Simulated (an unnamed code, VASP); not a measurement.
## Two plane-wave programs on GeB4P

INCAR

```
  ALGO = Fast
  EDIFF = 1E-6
  EDIFFG = -0.01
  ENCUT = 600
  GGA = PE
  IBRION = 2
  ISIF = 3
  ISMEAR = 0
  LASPH = True
  LCHARG = False
  LREAL = False
  LWAVE = False
  NELM = 80
  NSW = 100
  PREC = Accurate
  SIGMA = 0.1
```

KPOINTS

```
k-points
0
Gamma
  10 10 10
```

File POSCAR:

```
GeB4P
1.0
    0.0000000000      3.3986925364      3.3986925364
    3.3986925364      0.0000000000      3.3986925364
    3.3986925364      3.3986925364      0.0000000000
Ge B P
1 4 1
Direct
    0.0000000000      0.0000000000      0.0000000000
    0.6606797291      0.0179608126      0.6606797291
    0.6606797291      0.6606797291      0.6606797291
    0.0179608126      0.6606797291      0.6606797291
    0.6606797291      0.6606797291      0.0179608126
    0.5000000000      0.5000000000      0.5000000000
```

Input for the unnamed code:

```yaml
crystal:
  lattice:
    - [0.0, 3.3986925364, 3.3986925364]
    - [3.3986925364, 0.0, 3.3986925364]
    - [3.3986925364, 3.3986925364, 0.0]
  atoms:
    - { symbol: Ge, position: [0.0, 0.0, 0.0] }
    - { symbol: B, position: [0.6606797291, 0.0179608126, 0.6606797291] }
    - { symbol: B, position: [0.6606797291, 0.6606797291, 0.6606797291] }
    - { symbol: B, position: [0.0179608126, 0.6606797291, 0.6606797291] }
    - { symbol: B, position: [0.6606797291, 0.6606797291, 0.0179608126] }
    - { symbol: P, position: [0.5, 0.5, 0.5] }
basis:
  ecutwfc: 420
kpoints:
  mp_grid: { grid: [10, 10, 10] }
hamiltonian:
  xc: pbe
scf:
  occupations: { method: gaussian, width: 0.1 }
output:
  forces: true
  stress: true
  eigenvalues: true
relax:
  adjacent_minimum: "off"
  f_tol: 0.01
  max_steps: 80
  cell: { stress_tol: 0.05 }
```

Alike in both runs: task relaxation of cell and atoms; functional PBE; k mesh 10 × 10 × 10; occupations gaussian, width 0.1 eV; no spin polarisation.

|  | VASP | unnamed code |
| --- | --- | --- |
| version | VASP 6.6.1 | unnamed code |
| potentials or method | VASP PAW PBE potentials, release 64 (Ge_d, B, P) | scalar-relativistic, plane waves, PAW |
| plane-wave cutoff (eV) | 600 | 420 |
| valence electrons in the cell | 31 | 31 |

|  | VASP | unnamed code | unnamed code less VASP |
| --- | --- | --- | --- |
| gap on the k mesh at the Fermi level, each at its own relaxed structure (eV) | none | none | - |
| relaxed volume (Å³/atom) | 13.09 | 13.09 | +0.007 |
| relaxed length of the cell vector where the two differ most in proportion (Å) | 4.807 | 4.807 | +0.0009 |

A gap of «none» marks a metal or a gap that the smearing closes.

Time and hardware:

- unnamed code: 33 s of wall time on 1 thread of an Arm Neoverse V1, started by `dft run input.yaml --threads 1 --pin off --max-ram 2560MiB --backend cpu --events-out ev --progress --plain --runs-dir out`.

Each run was timed once on a host shared with other jobs, which can slow it. The unnamed code's time covers its whole relaxation, of 3 steps. The unnamed code was a development build. These times show the scale of the cost.
